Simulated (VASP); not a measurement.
A run of VASP 6.6.1:

File INCAR:

```
SYSTEM = MoS2
ALGO = Normal ; DIPOL = 0.5 0.5 0.365
EDIFF = 1E-6 ; ENCUT = 400
GGA = PS ; GGA_COMPAT = .False.
IDIPOL = 3 ; ISIF = 2
ISMEAR = 0 ; IVDW = 12
LASPH = .True. ; LCHARG = .False.
LDIPOL = .True. ; LREAL = .False.
LWAVE = .False. ; NBANDS = 20
NELM = 120 ; NELMDL = -8
PREC = Accurate ; SIGMA = 0.04
```

KPOINTS

```
k-points
0
Gamma
  12 12 1
  0 0 0
```

POSCAR

```
MoS2
1.0
    3.2303428257      0.0000000000      0.0000000000
   -1.6151714128      2.7975589500      0.0000000000
    0.0000000000      0.0000000000     25.9000000000
S Mo
2 1
Direct
    0.6666666667      0.3333333333      0.3065247880
    0.6666666667      0.3333333333      0.4241209292
    0.3333333333      0.6666666667      0.3654410730
```

Potentials or basis: VASP PAW PBE potentials, release 64 (S, Mo_sv).

Run with:

```bash
$ cat potpaw_PBE.64/S/POTCAR potpaw_PBE.64/Mo_sv/POTCAR > POTCAR
$ mpirun -np 1 vasp_std > vasp.out
```

Hardware: 1 thread of Intel Xeon 8481C, with other jobs on the host.

Q: Estimate the wall time of this run.

A: Run time: 120 s on 1 thread of Intel Xeon 8481C, on a shared host, peak memory 0.3 GiB. Counts: scf iterations 26, k points 19.
